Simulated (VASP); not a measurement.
A run of VASP 6.6.1 is set up as follows.

INCAR

```
ALGO = Normal
EDIFF = 1E-6
ENCUT = 600
GGA = PE
GGA_COMPAT = F
ISIF = 2
ISMEAR = 0
LASPH = T
LCHARG = F
LREAL = F
LWAVE = F
NBANDS = 16
NELM = 120
PREC = Accurate
SIGMA = 0.02
```

Contents of KPOINTS:

```
k-points
0
Gamma
  10 10 10
```

The input POSCAR:

```
GaN
1.0
    0.0000000000      2.2744128135      2.2744128135
    2.2744128135      0.0000000000      2.2744128135
    2.2744128135      2.2744128135      0.0000000000
Ga N
1 1
Direct
    0.0000000000      0.0000000000      0.0000000000
    0.2500000000      0.2500000000      0.2500000000
```

Potentials or basis: VASP PAW PBE potentials, release 64 (Ga_d, N).

Run with:

```sh
$ cat potpaw_PBE.64/Ga_d/POTCAR potpaw_PBE.64/N/POTCAR > POTCAR
$ mpirun -np 1 vasp_std > vasp.out
```

(1) Estimate the band gap on the k mesh.

(2) Estimate the pressure.

Results:

(1) 1.55 eV.

(2) -0.1 GPa.

Cost: the PBE single point behind this (2 atoms in its input) took 25 s of wall time on one MPI rank of Intel Xeon 8481C. The host was shared, so the time is rough.
